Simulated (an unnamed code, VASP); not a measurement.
Two plane-wave programs on SiC

```xyz
2
Lattice="3.1594 0.0000 0.0000 -1.5797 2.7361 0.0000 0.0000 0.0000 18.2000" Properties=species:S:1:pos:R:3 pbc="T T T"
Si    0.0000    0.0000   10.9395
C     1.5797    0.9120   10.9468
```

Alike in both runs: task single point; functional PBE; dispersion D4; k mesh 12 × 12 × 1; occupations gaussian, width 0.04 eV; no spin polarisation.

|  | VASP | unnamed code |
| --- | --- | --- |
| version | VASP 6.6.1 | unnamed code |
| potentials or method | VASP PAW PBE potentials, release 64 (Si, C), cutoff 520 eV | scalar-relativistic, plane waves, PAW |
| valence electrons in the cell | 8 | 8 |

|  | VASP | unnamed code | unnamed code less VASP |
| --- | --- | --- | --- |
| gap on the k mesh at the Fermi level (eV) | 2.36 | 2.37 | +0.008 |
| least direct gap on the mesh (eV) | 2.36 | 2.37 | +0.008 |
| rms of the force components (eV/Å) | 0.025 | 0.024 | -0.0001 |

Atom by atom the forces differ by 0.000 eV/Å (rms over components). The unnamed code's warnings: xc potential rough in thin density.

How long it took:

|  | VASP | unnamed code |
| --- | --- | --- |
| wall time | not given | 2.5 s |
| run on | 1 core | 2 threads |
| processor | Intel Xeon 6975P-C (Granite Rapids) | Intel Xeon Platinum 8488C (Sapphire Rapids) |
| launch command | `mpirun -np 1 vasp_std > vasp.out` | `dft run input.yaml --threads 2 --pin off --max-ram 5120MiB --backend cpu --events-out ev --progress --plain --runs-dir out` |

Each time is that of a single run on a shared host, so it is rough. A time includes anything else that the run computed. The unnamed code was a development build.
